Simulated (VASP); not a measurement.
Wanted: the native input for a VASP 6.6.1 run.

| Item | Value |
| --- | --- |
| Task | single point |
| Functional | PBE |
| Potentials or basis | VASP PAW PBE potentials, release 64 (Li_sv) |
| Cutoff | 650 eV |
| k mesh | 1 × 1 × 1 |
| Occupations | fermi-dirac, width 0.48 eV |
| Spin | collinear spin, ferromagnetic start |
| Starting moments | [1.0] μB |
| Dipole correction | no |
| Further INCAR settings | ALGO = Normal; EDIFF = 1e-06; NBANDS = 12 |

The structure of Li lies in POSCAR:

```
Li
1.0
    9.0000000000      0.0000000000      0.0000000000
    0.0000000000      9.3000000000      0.0000000000
    0.0000000000      0.0000000000      9.6000000000
Li
1
Direct
    0.4995663100      0.5033063800      0.5033308200
```

One way to write it, as run:

INCAR

```
PREC = Accurate
ENCUT = 650
EDIFF = 1E-6
ISMEAR = -1
SIGMA = 0.48
LREAL = F
LASPH = T
NELM = 200
ALGO = Normal
ISIF = 2
LWAVE = F
LCHARG = F
ISPIN = 2
MAGMOM = 1
LORBIT = 11
GGA = PE
NBANDS = 12
GGA_COMPAT = F
```

KPOINTS

```
regular mesh
0
Gamma
  1 1 1
```

Potentials or basis: VASP PAW PBE potentials, release 64 (Li_sv).

The run is started by

```bash
$ cat potpaw_PBE.64/Li_sv/POTCAR > POTCAR
$ mpirun -np 1 vasp_gam > vasp.out
```

Results of the run:

```yaml
Gap_between_the_frontier_levels: 49.15 eV
Net_moment: 0.00 μB per cell
Valence_electrons_inside_the_program's_atomic_spheres: Li 2.03
```

It took 7.3 min on 1 thread of Intel Xeon 8259CL (shared host), peak memory 1.3 GiB.
